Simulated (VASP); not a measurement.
# Li2S (P1) in VASP: further runs

The runs below take Li2S through single point, with PBEsol.

Program: VASP 6.6.1. These are calculated values, not measurements. Logs are shortened: lines on timing, memory, paths and dates and some standing lists are left out, and cuts for length are marked.

## Step 1: The cell of the first run

The typed cell holds 6 atoms: a = 8.045 Å, b = 4.023 Å, c = 4.023 Å, α = 60.00°, β = 60.00°, γ = 60.00°.

## Step 2: Single point, PBEsol

The input, INCAR:

```
SYSTEM = Li2S
PREC = Accurate
ENCUT = 650
EDIFF = 1E-6
ISMEAR = 1
SIGMA = 0.1
LREAL = .False.
LASPH = .True.
NELM = 120
ALGO = Normal
ISIF = 2
LWAVE = .False.
LCHARG = .False.
GGA = PS
NBANDS = 21
GGA_COMPAT = .False.
```

The input, KPOINTS:

```
Automatic mesh
0
Gamma
  2 2 2
  0 0 0
```

The input, POSCAR:

```
Li2S
1.0
    0.0000000000      5.6890000000      5.6890000000
    2.8445000000      0.0000000000      2.8445000000
    2.8445000000      2.8445000000      0.0000000000
Li S
4 2
Direct
    0.1258973458      0.2489404113      0.2481979258
    0.3735926349      0.7499959571      0.7507556688
    0.6264535947      0.2480181051      0.2479214273
    0.8749209879      0.7486892248      0.7510615222
   -0.0003275620     -0.0001668131      0.0006333275
    0.5004156266      0.0008210582     -0.0005844612
```

Potentials or basis: VASP PAW PBE potentials, release 64 (Li_sv, S).

Run with:

```console
$ cat potpaw_PBE.64/Li_sv/POTCAR potpaw_PBE.64/S/POTCAR > POTCAR
$ mpirun -np 1 vasp_std > vasp.out
```

OUTCAR:

```text
SYSTEM = Li2S
   PREC = Accurate
   ENCUT = 650
   EDIFF = 1E-6
   ISMEAR = 1
   LREAL = .False.
   LASPH = .True.
   NELM = 120
   ISIF = 2
   GGA = PS

 ion  position               nearest neighbor table
   1  0.126  0.249  0.248-   6 2.46   5 2.46   5 2.47   5 2.47
   2  0.374  0.750  0.751-   5 2.46   6 2.46   6 2.47   6 2.47
   3  0.626  0.248  0.248-   5 2.45   6 2.46   6 2.47   6 2.47
   4  0.875  0.749  0.751-   5 2.46   6 2.46   5 2.46   5 2.46
   5  1.000  1.000  0.001-   3 2.45   2 2.46   4 2.46   1 2.46   4 2.46   4 2.46   1 2.47   1 2.47

   6  0.500  0.001  0.999-   3 2.46   4 2.46   1 2.46   2 2.46   2 2.47   3 2.47   3 2.47   2 2.47

  LATTYP: Found a trigonal (rhomboedric) cell.
 ALAT       =     6.9675735733
 COS(alpha) =     0.8333333333

  Lattice vectors:

 A1 = (   2.8445000000,  -2.8445000000,  -5.6890000000)
 A2 = (   5.6890000000,  -2.8445000000,  -2.8445000000)
 A3 = (   2.8445000000,  -5.6890000000,  -2.8445000000)

Analysis of symmetry for initial positions (statically):
=====================================================================
 Subroutine PRICEL returns:
 Original cell was already a primitive cell.

 Routine SETGRP: Setting up the symmetry group for a
 trigonal (rhombohedral) supercell.

 Subroutine GETGRP returns: Found  1 space group operations
 (whereof  1 operations were pure point group operations)
 out of a pool of 12 trial point group operations.

The static configuration has the point symmetry C_1 .

Analysis of symmetry for dynamics (positions and initial velocities):
=====================================================================
 Subroutine PRICEL returns:
 Original cell was already a primitive cell.

 Routine SETGRP: Setting up the symmetry group for a
 trigonal (rhombohedral) supercell.

 Subroutine GETGRP returns: Found  1 space group operations
 (whereof  1 operations were pure point group operations)
 out of a pool of 12 trial point group operations.

The dynamic configuration has the point symmetry C_1 .

 Subroutine INISYM returns: Found  1 space group operations
 (whereof  1 operations are pure point group operations),
 and found     1 'primitive' translations

----------------------------------------------------------------------------------------

                                     Primitive cell

  volume of cell :      92.0614

  direct lattice vectors                    reciprocal lattice vectors
     0.000000000  5.689000000  5.689000000    -0.087888908  0.087888908  0.087888908
     2.844500000  0.000000000  2.844500000     0.175777817 -0.175777817  0.175777817
     2.844500000  2.844500000  0.000000000     0.175777817  0.175777817 -0.175777817

  length of vectors
     8.045460956  4.022730478  4.022730478     0.152228055  0.304456110  0.304456110

  position of ions in fractional coordinates (direct lattice)
     0.125897346  0.248940411  0.248197926
     0.373592635  0.749995957  0.750755669
     0.626453595  0.248018105  0.247921427
     0.874920988  0.748689225  0.751061522
     0.999672438  0.999833187  0.000633327
     0.500415627  0.000821058  0.999415539

  ion indices of the primitive-cell ions
   primitive index   ion index
                 1           1
                 2           2
                 3           3
                 4           4
                 5           5
                 6           6

----------------------------------------------------------------------------------------

 KPOINTS: Automatic mesh

Automatic generation of k-mesh.
 Grid dimensions read from file:
 generate k-points for:    2    2    2

 Generating k-lattice:

  Cartesian coordinates                     Fractional coordinates (reciprocal lattice)
    -0.043944454  0.043944454  0.043944454     0.500000000  0.000000000  0.000000000
     0.087888908 -0.087888908  0.087888908     0.000000000  0.500000000  0.000000000
     0.087888908  0.087888908 -0.087888908     0.000000000  0.000000000  0.500000000

  Length of vectors
     0.076114027  0.152228055  0.152228055

  Shift w.r.t. Gamma in fractional coordinates (k-lattice)
     0.000000000  0.000000000  0.000000000

 Subroutine IBZKPT returns following result:
 ===========================================

 Found      8 irreducible k-points:

 Following reciprocal coordinates:
            Coordinates               Weight
  0.000000  0.000000  0.000000      1.000000
  0.500000  0.000000  0.000000      1.000000
  0.000000  0.500000  0.000000      1.000000
  0.000000  0.000000  0.500000      1.000000
  0.000000  0.500000  0.500000      1.000000
  0.500000  0.500000  0.000000      1.000000
  0.500000  0.000000  0.500000      1.000000
  0.500000  0.500000  0.500000      1.000000
   k-points           NKPTS =      8   k-points in BZ     NKDIM =      8   number of bands    NBANDS=     21
   number of dos      NEDOS =    301   number of ions     NIONS =      6
   total plane-waves  NPLWV =  90720
   dimension x,y,z NGX =    70 NGY =   36 NGZ =   36
   dimension x,y,z NGXF=   140 NGYF=   72 NGZF=   72
   ions per type =               4   2
   NGX,Y,Z   is equivalent  to a cutoff of  14.46, 14.88, 14.88 a.u.
   NGXF,Y,Z  is equivalent  to a cutoff of  28.93, 29.76, 29.76 a.u.
 SYSTEM =  Li2S
   PREC   = accura    normal or accurate (medium, high low for compatibility)
   ISTART =      0    job   : 0-new  1-cont  2-samecut
   ICHARG =      2    charge: 1-file 2-atom 10-const
   ISPIN  =      1    spin polarized calculation?
   LNONCOLLINEAR =      F non collinear calculations
   LSORBIT =      F    spin-orbit coupling
   LASPH  =      T    aspherical Exc in radial PAW
   ENCUT  =  650.0 eV  47.77 Ry    6.91 a.u.  16.72  8.36  8.36*2*pi/ulx,y,z
   NELM   =    120;   NELMIN=  2; NELMDL= -5     # of ELM steps
   EDIFF  = 0.1E-05   stopping-criterion for ELM
   LREAL  =      F    real-space projection
   EDIFFG = 0.1E-04   stopping-criterion for IOM
   NSW    =      0    number of steps for IOM
   IBRION =     -1    ionic relax: 0-MD 1-quasi-New 2-CG
   NFREE  =      0    steps in history (QN), initial steepest desc. (CG)
   ISIF   =      2    stress and relaxation
   ISYM   =      2    0-nonsym 1-usesym 2-fastsym
   POTIM  = 0.5000    time-step for ionic-motion
   TEBEG  =    0.0;   TEEND  =   0.0 temperature during run
   PSTRESS=    0.0 pullay stress
   NELECT =      24.0000    total number of electrons
   NUPDOWN=      -1.0000    fix difference up-down
   EMIN   =  10.00;   EMAX   =-10.00  energy-range for DOS
   EFERMI =   0.00;   METHOD = LEGACY
   ISMEAR =     1;   SIGMA  =   0.10  broadening in eV -4-tet -1-fermi 0-gaus
   EFERMI_NEDOS =   21; number of points for ismear=-14 and -15
   IALGO  =     38    algorithm
   IMIX   =      4    mixing-type and parameters
     AMIX     =   0.40;   BMIX     =  1.00
     AMIX_MAG =   1.60;   BMIX_MAG =  1.00
  volume/ion in A,a.u.               =      15.34       103.54
  Fermi-wavevector in a.u.,A,eV,Ry     =   1.045810  1.976294 14.880934  1.093718
  Thomas-Fermi vector in A             =   2.180621
   LORBIT       =      0    0 simple, 1 ext, 2 COOP (PROOUT), +10 PAW based schemes
   GGA     = PS    functional components
   LHFCALC =     F    Hartree Fock is set to
   AEXX    =    0.0000 exact exchange contribution
   IVDW    =     0    specifies the selected vdW correction
   LEPSILON=     F    determine dielectric tensor
   LRPA    =     F    only Hartree local field effects (RPA)
 non-spin polarized calculation
 Methfessel and Paxton  Order N= 1 SIGMA  =   0.10
  energy-cutoff  :      650.00
  volume of cell :       92.06
 maximum number of plane-waves:      3502
 NGX is ok and might be reduce to    70
   NGX = 33   NGY = 17   NGZ = 17

 number of electron      23.9999998 magnetization

 Free energy of the ion-electron system (eV)
  ---------------------------------------------------
  ext. energy  EPLUGINS =         0.00000000
  ---------------------------------------------------
  free energy    TOTEN  =       -24.15247972 eV

  energy without entropy =      -24.15468188  energy(sigma->0) =      -24.15321377

 E-fermi :   1.6519     XC(G=0):  -8.6155

 val. band max:        1.5740439055   @ k =   0.0000   0.0000   0.0000
 cond. band min:       4.7049082917   @ k =   0.0000   0.0000   0.5000
 fundamental gap:      3.1308643862
 Fermi energy:         1.6519408351

 k-point     1 :       0.0000    0.0000    0.0000
  band No.  band energies     occupation
      1     -42.0963      2.00000
      2     -42.0707      2.00000
      3     -42.0680      2.00000
      4     -42.0443      2.00000
      5      -9.4541      2.00000
      6      -9.0035      2.00000
[... 13 lines left out ...]
     20       9.7969      0.00000
     21      12.6443      0.00000

 k-point     2 :       0.5000    0.0000    0.0000
  band No.  band energies     occupation
      1     -42.0934      2.00000
      2     -42.0811      2.00000
      3     -42.0584      2.00000
      4     -42.0465      2.00000
      5      -9.2557      2.00000
      6      -9.2336      2.00000
[... 13 lines left out ...]
     20       8.8751      0.00000
     21      11.2296      0.00000

 k-point     3 :       0.0000    0.5000    0.0000
  band No.  band energies     occupation
      1     -42.0834      2.00000
      2     -42.0708      2.00000
      3     -42.0676      2.00000
      4     -42.0548      2.00000
      5      -9.0028      2.00000
      6      -8.8707      2.00000
[... 13 lines left out ...]
     20      12.5302      0.00000
     21      13.5841      0.00000

 k-point     4 :       0.0000    0.0000    0.5000
  band No.  band energies     occupation
      1     -42.0834      2.00000
      2     -42.0710      2.00000
      3     -42.0675      2.00000
      4     -42.0547      2.00000
      5      -9.0017      2.00000
      6      -8.8708      2.00000
[... 13 lines left out ...]
     20      12.5238      0.00000
     21      13.5857      0.00000

 k-point     5 :       0.0000    0.5000    0.5000
  band No.  band energies     occupation
      1     -42.0835      2.00000
      2     -42.0707      2.00000
      3     -42.0677      2.00000
      4     -42.0548      2.00000
      5      -9.0032      2.00000
      6      -8.8707      2.00000
[... 13 lines left out ...]
     20      12.5322      0.00000
     21      13.5999      0.00000

 k-point     6 :       0.5000    0.5000    0.0000
  band No.  band energies     occupation
      1     -42.0834      2.00000
      2     -42.0718      2.00000
      3     -42.0666      2.00000
      4     -42.0549      2.00000
      5      -8.9503      2.00000
      6      -8.9265      2.00000
[... 13 lines left out ...]
     20       9.7568      0.00000
     21      12.5164      0.00000

 k-point     7 :       0.5000    0.0000    0.5000
  band No.  band energies     occupation
      1     -42.0833      2.00000
      2     -42.0720      2.00000
      3     -42.0665      2.00000
      4     -42.0549      2.00000
      5      -8.9494      2.00000
      6      -8.9264      2.00000
[... 13 lines left out ...]
     20       9.7544      0.00000
     21      12.5024      0.00000

 k-point     8 :       0.5000    0.5000    0.5000
  band No.  band energies     occupation
      1     -42.0834      2.00000
      2     -42.0717      2.00000
      3     -42.0666      2.00000
      4     -42.0549      2.00000
      5      -8.9503      2.00000
      6      -8.9269      2.00000
[... 13 lines left out ...]
     20       9.7560      0.00000
     21      12.5100      0.00000

------------------------ aborting loop because EDIFF is reached ----------------------------------------

  FORCE on cell =-STRESS in cart. coord.  units (eV):
  Direction    XX          YY          ZZ          XY          YZ          ZX
  --------------------------------------------------------------------------------------
  -------------------------------------------------------------------------------------
  Total        0.3792391      0.3785728      0.3787943      0.6954602     -0.6888211      0.7135803
  in kB        6.6000291      6.5884332      6.5922891     12.1033349    -11.9877921     12.4186857
  external PRESSURE =       6.5935838 kB  Pullay stress =       0.0000000 kB

 VOLUME and BASIS-vectors are now :
 -----------------------------------------------------------------------------
  energy-cutoff  :      650.00
  volume of cell :       92.06
      direct lattice vectors                 reciprocal lattice vectors
     0.000000000  5.689000000  5.689000000    -0.087888908  0.087888908  0.087888908
     2.844500000  0.000000000  2.844500000     0.175777817 -0.175777817  0.175777817
     2.844500000  2.844500000  0.000000000     0.175777817  0.175777817 -0.175777817

 POSITION                                       TOTAL-FORCE (eV/Angst)
 -----------------------------------------------------------------------------------
      1.41411      1.42223      1.42434         0.050624     -0.029637     -0.040529
      4.26889      4.26089      4.25873        -0.046865      0.052245      0.061975
      1.41070      4.26911      4.26938         0.067786     -0.045452     -0.043440
      4.26604      7.11382      7.10707        -0.035394      0.026341      0.041871
      2.84583      5.68894      8.53116        -0.021953      0.006147      0.007348
      2.84517      5.68970      2.84920        -0.014199     -0.009644     -0.027224
 -----------------------------------------------------------------------------------
    total drift:                               -0.000269     -0.000077      0.000004

  FREE ENERGIE OF THE ION-ELECTRON SYSTEM (eV)
  ---------------------------------------------------
  free  energy   TOTEN  =       -24.1524797187 eV

  energy  without entropy=      -24.1546818766  energy(sigma->0) =      -24.15321377
```

It took 63 s on 1 thread of Intel Xeon 8259CL, shared host; peak memory 0.27 GiB.

What came out:

| Item | Value |
| --- | --- |
| Free energy | -24.1525 eV |
| Pressure | 0.7 GPa |
| Largest force | 0.094 eV/Å |
| Band gap on the k mesh | 3.13 eV |

Forces on the atoms (eV/Å):
```
Li   0.051 -0.030 -0.041
Li  -0.047  0.052  0.062
Li   0.068 -0.045 -0.043
Li  -0.035  0.026  0.042
S   -0.022  0.006  0.007
S   -0.014 -0.010 -0.027
```

Caveat: the k points lie up to 0.92 Å⁻¹ apart; the PAW data sets were made with another functional, which shifts forces and pressure a little. A k mesh can miss the band edges.

(Part 1 of 2 ends here.)
